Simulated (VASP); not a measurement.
# Mg16HO15 (a cell with a defect) in VASP: notebook

The runs below take Mg16HO15 (a cell with a defect) through single point, with PBE.

Everything below comes from runs of VASP 6.6.1. Logs are shortened: lines on timing, memory, paths and dates and some standing lists are left out, and cuts for length are marked.

## (1) The cell of the first run

The cell holds a defect, 32 atoms: a = 7.369 Å, b = 7.369 Å, c = 7.369 Å, α = 109.47°, β = 109.47°, γ = 109.47°.

## (2) Single point, PBE

Input file INCAR:

```
PREC = Accurate
ENCUT = 520
EDIFF = 1E-6
ISMEAR = 0
SIGMA = 0.01
LREAL = Auto
LASPH = True
NELM = 120
ALGO = Normal
ISIF = 2
LWAVE = False
LCHARG = True
GGA = PE
LELF = True
LVHAR = True
NBANDS = 84
NELECT = 124.0
GGA_COMPAT = False
```

Input file KPOINTS:

```
Automatic mesh
0
Gamma
  1 1 1
  0.25 0.25 0.25
```

Input file POSCAR:

```
Mg16HO15
1.0
   -4.2543812303      4.2543812303      4.2543812303
    4.2543812303     -4.2543812303      4.2543812303
    4.2543812303      4.2543812303     -4.2543812303
Mg O H
16 15 1
Direct
    0.0022926352     -0.0035833829      0.0030153614
    0.0026984959      0.2469305959      0.7520205146
   -0.0034602417      0.4935437480      0.5001510073
   -0.0038782037      0.7436262756      0.2487334277
    0.2475490943     -0.0049314873      0.7515671679
    0.2562054362      0.2411977687      0.5001398888
    0.2483596590      0.4952828366      0.2490722417
    0.2480083795      0.7436377138     -0.0031464145
    0.4993689219     -0.0214976548      0.5000750875
    0.4994064544      0.2412517357      0.2569581168
    0.4994296909      0.4935710212     -0.0027123514
    0.4994429056      0.7463937789      0.7511861826
    0.7508272342     -0.0049373859      0.2482717586
    0.7512831082      0.2469379876      0.0034278596
    0.7426038092      0.4843984140      0.7433398822
    0.7504580221      0.7463894400      0.5001556525
   -0.0018005596     -0.0042663845      0.5001442759
    0.0006925265      0.2469196611      0.2534193316
    0.0006421865      0.4969429359      0.0013676680
   -0.0018533504      0.7456463723      0.7521376098
    0.2427225149     -0.0201460546      0.2434473878
    0.2526830579      0.2469099702      0.0014091493
    0.2474502660      0.4936631356      0.7468260869
    0.2230607531      0.7457954923      0.5001557653
    0.4994163297     -0.0042720585     -0.0010761590
    0.4994071231      0.2365384753      0.7568174399
    0.4994296918      0.7458124840      0.2238128662
    0.7757775054      0.0221282761      0.7765055931
    0.7560892648      0.2365570266      0.5001328286
    0.7461176528      0.4936521362      0.2481809697
    0.7514159320      0.7456679997     -0.0011242958
    0.4993944265      0.6983614976      0.5001224003
```

Potentials or basis: VASP PAW PBE potentials, release 64 (Mg, O, H).

The run is started by

```console
> cat potpaw_PBE.64/Mg/POTCAR potpaw_PBE.64/O/POTCAR potpaw_PBE.64/H/POTCAR > POTCAR
> mpirun -np 1 vasp_std > vasp.out
```

OUTCAR:

```text
PREC = Accurate
   ENCUT = 520
   EDIFF = 1E-6
   ISMEAR = 0
   LREAL = Auto
   LASPH = True
   NELM = 120
   ISIF = 2
   GGA = PE
   NELECT = 124.0

 ion  position               nearest neighbor table
   1  0.002  0.996  0.003-  28 2.04  31 2.12  20 2.12  21 2.12  22 2.14  18 2.14   5 2.99  13 2.99
                            10 2.99   6 2.99   8 3.00   4 3.00   7 3.00   2 3.02  14 3.02  12 3.03
   2  0.003  0.247  0.752-  28 2.03  29 2.08  23 2.11  17 2.12  22 2.12  19 2.13   8 2.99   5 2.99
                            11 2.99   7 2.99  15 2.99   3 3.00  16 3.01   1 3.02  14 3.03   9 3.03
   3  0.997  0.494  0.500-  24 2.04  23 2.12  18 2.12  29 2.12  20 2.14  30 2.14   8 2.99  14 2.99
                            15 2.99  10 2.99  13 3.00   2 3.00  16 3.00   4 3.02   5 3.02   7 3.03
   4  0.996  0.744  0.249-  24 2.03  21 2.08  31 2.11  19 2.12  30 2.12  17 2.13  11 2.99  14 2.99
                            13 2.99  16 2.99   6 2.99   1 3.00   7 3.01   3 3.02   5 3.03   9 3.03
   5  0.248  0.995  0.752-  24 2.03  26 2.08  22 2.11  25 2.12  20 2.12  17 2.13   1 2.99   2 2.99
                             8 2.99  16 2.99   6 2.99  11 3.00  12 3.01   3 3.02   4 3.03   9 3.03
   6  0.256  0.241  0.500-  17 2.14  26 2.15  21 2.15  23 2.16  18 2.16  10 2.93  15 2.93   1 2.99
                            11 2.99   5 2.99   4 2.99   7 3.04  12 3.04  13 3.04   2 3.04   9 3.04
   7  0.248  0.495  0.249-  32 1.76  19 2.11  22 2.13  18 2.13  27 2.25  24 2.25   9 2.91   2 2.99
                            14 2.99   1 3.00   8 3.01   4 3.01  16 3.02  12 3.02  11 3.03   3 3.03
   8  0.248  0.744  0.997-  27 2.03  21 2.08  20 2.11  19 2.12  23 2.12  25 2.13   3 2.99   2 2.99
                             5 2.99  12 2.99  10 2.99   1 3.00   7 3.01  11 3.02  13 3.03   9 3.03
   9  0.499  0.979  0.500-  32 2.06  27 2.18  24 2.18  28 2.18  21 2.19  29 2.19  26 2.19  16 2.91
[... 15 lines left out ...]
  17  0.998  0.996  0.500-  16 2.11  13 2.12   2 2.12   5 2.13   4 2.13   6 2.14
  18  0.001  0.247  0.253-  13 2.11   3 2.12  14 2.12   7 2.13   1 2.14   6 2.16
  19  0.001  0.497  0.001-   7 2.11   4 2.12   8 2.12   2 2.13  14 2.13  15 2.14
  20  0.998  0.746  0.752-   8 2.11   1 2.12   5 2.12  16 2.13   3 2.14  15 2.16
  21  0.243  0.980  0.243-   8 2.08   4 2.08   1 2.12   6 2.15  10 2.15   9 2.19
  22  0.253  0.247  0.001-   5 2.11  11 2.12   2 2.12   7 2.13   1 2.14  10 2.16
  23  0.247  0.494  0.747-   2 2.11   3 2.12   8 2.12  12 2.13  11 2.14   6 2.16
  24  0.223  0.746  0.500-   4 2.03   5 2.03   3 2.04   9 2.18  12 2.25   7 2.25
  25  0.499  0.996  0.999-  12 2.11   5 2.12  14 2.12  13 2.13   8 2.13  10 2.14
  26  0.499  0.237  0.757-   5 2.08  14 2.08  11 2.12  15 2.15   6 2.15   9 2.19
  27  0.499  0.746  0.224-  13 2.03   8 2.03  11 2.04   9 2.18  16 2.25   7 2.25
  28  0.776  0.022  0.777-   2 2.03  14 2.03   1 2.04   9 2.18  12 2.25  16 2.25
  29  0.756  0.237  0.500-  13 2.08   2 2.08   3 2.12  15 2.15  10 2.15   9 2.19
  30  0.746  0.494  0.248-  14 2.11  11 2.12   4 2.12  16 2.13   3 2.14  10 2.16
  31  0.751  0.746  0.999-   4 2.11   1 2.12  13 2.12  12 2.13  11 2.14  15 2.16
  32  0.499  0.698  0.500-  12 1.76  16 1.76   7 1.76   9 2.06

  LATTYP: Found a body centered cubic cell.
 ALAT       =     8.5087624606

  Lattice vectors:

 A1 = (  -4.2543812303,   4.2543812303,   4.2543812303)
 A2 = (   4.2543812303,  -4.2543812303,   4.2543812303)
 A3 = (   4.2543812303,   4.2543812303,  -4.2543812303)

Analysis of symmetry for initial positions (statically):
=====================================================================
 Subroutine PRICEL returns:
 Original cell was already a primitive cell.

 Routine SETGRP: Setting up the symmetry group for a
 body centered cubic supercell.

 Subroutine GETGRP returns: Found  1 space group operations
 (whereof  1 operations were pure point group operations)
 out of a pool of 48 trial point group operations.

The static configuration has the point symmetry C_1 .

Analysis of symmetry for dynamics (positions and initial velocities):
=====================================================================
 Subroutine PRICEL returns:
 Original cell was already a primitive cell.

 Routine SETGRP: Setting up the symmetry group for a
 body centered cubic supercell.

 Subroutine GETGRP returns: Found  1 space group operations
 (whereof  1 operations were pure point group operations)
 out of a pool of 48 trial point group operations.

The dynamic configuration has the point symmetry C_1 .

 Subroutine INISYM returns: Found  1 space group operations
 (whereof  1 operations are pure point group operations),
 and found     1 'primitive' translations

----------------------------------------------------------------------------------------

                                     Primitive cell

  volume of cell :     308.0131

[... 82 lines left out ...]
 Grid dimensions read from file:
 generate k-points for:    1    1    1

 Generating k-lattice:

  Cartesian coordinates                     Fractional coordinates (reciprocal lattice)
     0.000000000  0.117525904  0.117525904     1.000000000  0.000000000  0.000000000
     0.117525904  0.000000000  0.117525904     0.000000000  1.000000000  0.000000000
     0.117525904  0.117525904  0.000000000     0.000000000  0.000000000  1.000000000

  Length of vectors
     0.166206727  0.166206727  0.166206727

  Shift w.r.t. Gamma in fractional coordinates (k-lattice)
     0.250000000  0.250000000  0.250000000

 Subroutine IBZKPT returns following result:
 ===========================================

 Found      1 irreducible k-points:

 Following reciprocal coordinates:
            Coordinates               Weight
  0.250000  0.250000  0.250000      2.000000
   k-points           NKPTS =      1   k-points in BZ     NKDIM =      1   number of bands    NBANDS=     84
   number of dos      NEDOS =    301   number of ions     NIONS =     32
   total plane-waves  NPLWV = 175616
   dimension x,y,z NGX =    56 NGY =   56 NGZ =   56
   dimension x,y,z NGXF=   112 NGYF=  112 NGZF=  112
   ions per type =              16  15   1
   NGX,Y,Z   is equivalent  to a cutoff of  12.63, 12.63, 12.63 a.u.
   NGXF,Y,Z  is equivalent  to a cutoff of  25.27, 25.27, 25.27 a.u.
 SYSTEM =  unknown system
   PREC   = accura    normal or accurate (medium, high low for compatibility)
   ISTART =      0    job   : 0-new  1-cont  2-samecut
   ICHARG =      2    charge: 1-file 2-atom 10-const
   ISPIN  =      1    spin polarized calculation?
   LNONCOLLINEAR =      F non collinear calculations
   LSORBIT =      F    spin-orbit coupling
   LASPH  =      T    aspherical Exc in radial PAW
   ENCUT  =  520.0 eV  38.22 Ry    6.18 a.u.  13.70 13.70 13.70*2*pi/ulx,y,z
   NELM   =    120;   NELMIN=  2; NELMDL= -5     # of ELM steps
   EDIFF  = 0.1E-05   stopping-criterion for ELM
   LREAL  =      T    real-space projection
   EDIFFG = 0.1E-04   stopping-criterion for IOM
   NSW    =      0    number of steps for IOM
   IBRION =     -1    ionic relax: 0-MD 1-quasi-New 2-CG
   NFREE  =      0    steps in history (QN), initial steepest desc. (CG)
   ISIF   =      2    stress and relaxation
   ISYM   =      2    0-nonsym 1-usesym 2-fastsym
   POTIM  = 0.5000    time-step for ionic-motion
   TEBEG  =    0.0;   TEEND  =   0.0 temperature during run
   PSTRESS=    0.0 pullay stress
   NELECT =     124.0000    total number of electrons
   NUPDOWN=      -1.0000    fix difference up-down
   EMIN   =  10.00;   EMAX   =-10.00  energy-range for DOS
   EFERMI =   0.00;   METHOD = LEGACY
   ISMEAR =     0;   SIGMA  =   0.01  broadening in eV -4-tet -1-fermi 0-gaus
   EFERMI_NEDOS =   21; number of points for ismear=-14 and -15
   IALGO  =     38    algorithm
   IMIX   =      4    mixing-type and parameters
     AMIX     =   0.40;   BMIX     =  1.00
     AMIX_MAG =   1.60;   BMIX_MAG =  1.00
  volume/ion in A,a.u.               =       9.63        64.96
  Fermi-wavevector in a.u.,A,eV,Ry     =   1.208813  2.284325 19.881214  1.461228
  Thomas-Fermi vector in A             =   2.344409
   LORBIT       =      0    0 simple, 1 ext, 2 COOP (PROOUT), +10 PAW based schemes
   GGA     = PE    functional components
   LHFCALC =     F    Hartree Fock is set to
   AEXX    =    0.0000 exact exchange contribution
   IVDW    =     0    specifies the selected vdW correction
   LEPSILON=     F    determine dielectric tensor
   LRPA    =     F    only Hartree local field effects (RPA)
 non-spin polarized calculation
 Gauss-broadening in eV      SIGMA  =   0.01
  energy-cutoff  :      520.00
  volume of cell :      308.01
 maximum number of plane-waves:      8280
 NGX is ok and might be reduce to    54

 number of electron     123.9999994 magnetization

 Free energy of the ion-electron system (eV)
  ---------------------------------------------------
  ext. energy  EPLUGINS =         0.00000000
  ---------------------------------------------------
  free energy    TOTEN  =      -173.45578495 eV

  energy without entropy =     -173.45578495  energy(sigma->0) =     -173.45578495

 E-fermi :   6.7027     XC(G=0): -10.9125

 val. band max:        6.6339411420   @ k =   0.2500   0.2500   0.2500
 cond. band min:       8.8837300633   @ k =   0.2500   0.2500   0.2500
 fundamental gap:      2.2497889213
 Fermi energy:         6.7026540200

 k-point     1 :       0.2500    0.2500    0.2500
  band No.  band energies     occupation
      1     -13.8322      2.00000
      2     -13.8319      2.00000
      3     -13.7682      2.00000
      4     -13.5328      2.00000
      5     -13.0727      2.00000
      6     -13.0724      2.00000
[... 66 lines left out ...]
     73      12.2226      0.00000
     74      12.2231      0.00000
 [bands above 74 left out]

------------------------ aborting loop because EDIFF is reached ----------------------------------------

  FORCE on cell =-STRESS in cart. coord.  units (eV):
  Direction    XX          YY          ZZ          XY          YZ          ZX
  --------------------------------------------------------------------------------------
  -------------------------------------------------------------------------------------
  Total       15.5623067     15.5665599     15.5696240     -0.8859275     -0.8885451      0.8875643
  in kB       80.9497196     80.9718432     80.9877819     -4.6082873     -4.6219035      4.6168015
  external PRESSURE =      80.9697816 kB  Pullay stress =       0.0000000 kB

 VOLUME and BASIS-vectors are now :
 -----------------------------------------------------------------------------
  energy-cutoff  :      520.00
  volume of cell :      308.01
      direct lattice vectors                 reciprocal lattice vectors
    -4.254381230  4.254381230  4.254381230     0.000000000  0.117525904  0.117525904
     4.254381230 -4.254381230  4.254381230     0.117525904  0.000000000  0.117525904
     4.254381230  4.254381230 -4.254381230     0.117525904  0.117525904  0.000000000

 POSITION                                       TOTAL-FORCE (eV/Angst)
 -----------------------------------------------------------------------------------
      4.24221     -4.21655      4.23606         0.000478     -0.001133      0.000109
      4.23844      2.16033     -2.13736         0.001014     -0.004318     -0.001093
     -0.01210      4.26777      4.21155         0.000481     -0.000654      0.002243
     -0.01601      2.13242      6.34334         0.002782      0.000975      0.004454
      6.37769      0.01722      2.08912        -0.002603     -0.001816      0.003013
      2.06394      2.19163     -0.01164        -0.000658      0.001053     -0.001266
[... 24 lines left out ...]
      4.22514      4.27405      2.11957         0.003295      0.008940     -0.001270
      2.97419      1.28123      2.96800         0.002191     -0.002200      0.001742
 -----------------------------------------------------------------------------------
    total drift:                                0.007170     -0.009895      0.016919

  FREE ENERGIE OF THE ION-ELECTRON SYSTEM (eV)
  ---------------------------------------------------
  free  energy   TOTEN  =      -173.4557849503 eV

  energy  without entropy=     -173.4557849503  energy(sigma->0) =     -173.45578495
```

Wall time 88 s (1 thread of Intel Xeon 8481C, shared host); peak memory 0.41 GiB.

What came out:

```
Free energy   : -173.4558 eV
Largest force : 0.014 eV/Å
```

Forces on the atoms (eV/Å):
```
Mg   0.000 -0.001  0.000
Mg   0.001 -0.004 -0.001
Mg   0.000 -0.001  0.002
Mg   0.003  0.001  0.004
Mg  -0.003 -0.002  0.003
Mg  -0.001  0.001 -0.001
Mg   0.005 -0.001  0.002
Mg   0.003  0.001  0.004
Mg   0.003  0.001  0.000
Mg  -0.004  0.003 -0.001
Mg   0.001 -0.002  0.001
Mg   0.002 -0.003  0.001
Mg   0.004 -0.002 -0.001
Mg  -0.003 -0.002  0.001
Mg  -0.001  0.001  0.000
Mg   0.002 -0.002  0.002
O    0.001 -0.001 -0.002
O    0.000 -0.006 -0.007
O    0.001  0.001  0.000
O    0.000  0.008  0.004
O   -0.001 -0.005 -0.002
O   -0.007 -0.005  0.001
O    0.008  0.003 -0.011
O   -0.004  0.003 -0.003
O    0.000 -0.001  0.000
O    0.006  0.001 -0.001
O   -0.004  0.002 -0.005
O   -0.003  0.000 -0.004
O   -0.003  0.005  0.005
O   -0.010 -0.001  0.007
O    0.003  0.009 -0.001
H    0.002 -0.002  0.002
```

Levels at points of the mesh, in eV from the Fermi level:
| k point | band 60 | band 61 | band 62 | band 63 | band 64 | band 65 |
| --- | --- | --- | --- | --- | --- | --- |
| (0.25, 0.25, 0.25) | -4.16 | -3.08 | -0.07 | 2.18 | 2.18 | 3.11 |

Caveat: the k points lie up to 1.04 Å⁻¹ apart, too coarse for converged energies, forces and pressures; the cell carries a net charge on a neutralising background, which shifts energy and pressure; the cell is charged against a uniform background, so pressure and absolute levels hang on convention.

## (3) Single point, PBE

Input file INCAR:

```
ALGO     = Normal         # electronic algorithm
EDIFF    = 1E-6           # SCF threshold, eV
ENCUT    = 520            # plane-wave cutoff, eV
GGA      = PE             # functional
GGA_COMPAT= False        
ISIF     = 2              # what is computed and relaxed
ISMEAR   = -1             # smearing method
LASPH    = True           # aspherical terms in the spheres
LCHARG   = False          # write CHGCAR
LREAL    = Auto         
LWAVE    = False          # write WAVECAR
NBANDS   = 84             # bands
NELECT   = 124.0        
NELM     = 120            # most SCF steps
PREC     = Accurate       # precision mode
SIGMA    = 0.01           # smearing width, eV
```

Input file KPOINTS:

```
k-points
0
Gamma
  1 1 1
```

POSCAR is that of step 2.

Potentials or basis: VASP PAW PBE potentials, release 64 (Mg, O, H).

The run is started by

```console
> cat potpaw_PBE.64/Mg/POTCAR potpaw_PBE.64/O/POTCAR potpaw_PBE.64/H/POTCAR > POTCAR
> mpirun -np 1 vasp_gam > vasp.out
```

Run time: 1.8 min. Hardware: 1 thread of Intel Xeon 8481C, shared host; peak memory 0.4 GiB.

Results (log left out):

- Free energy: -173.6148 eV
- Largest force: 0.428 eV/Å

Forces on the atoms (eV/Å):
```
Mg  -0.001 -0.010 -0.002
Mg  -0.006  0.011 -0.026
Mg  -0.001  0.001  0.011
Mg  -0.004  0.026 -0.011
Mg  -0.027  0.005 -0.012
Mg   0.027 -0.026 -0.424
Mg   0.053 -0.284  0.050
Mg  -0.012  0.025 -0.003
Mg   0.000  0.004 -0.003
Mg  -0.427 -0.025  0.026
Mg   0.010  0.000 -0.001
Mg   0.285 -0.051  0.049
Mg  -0.012  0.005 -0.026
Mg  -0.027  0.013 -0.006
Mg   0.026  0.424  0.028
Mg   0.050 -0.050  0.285
O   -0.016  0.015 -0.002
O   -0.038  0.181  0.227
O   -0.016  0.001 -0.017
O   -0.038 -0.226 -0.183
O    0.194  0.082  0.193
O    0.227  0.181 -0.037
O   -0.179  0.041  0.223
O   -0.115  0.114  0.141
O    0.000  0.016 -0.016
O   -0.081 -0.194  0.194
O    0.139  0.113 -0.116
O   -0.114 -0.143 -0.115
O    0.192 -0.190 -0.082
O    0.224  0.037 -0.180
O   -0.184 -0.225 -0.039
H   -0.128  0.128 -0.129
```

Levels at points of the mesh, in eV from the Fermi level:
```
           k point  band 60  band 61  band 62  band 63  band 64  band 65
(0.00, 0.00, 0.00)    -3.85    -3.31    -0.33     1.69     2.72     2.72
```

Caveat: the k points lie up to 1.04 Å⁻¹ apart, too coarse for converged energies, forces and pressures; the cell carries a net charge on a neutralising background, which shifts energy and pressure; the cell is charged against a uniform background, so pressure and absolute levels hang on convention.
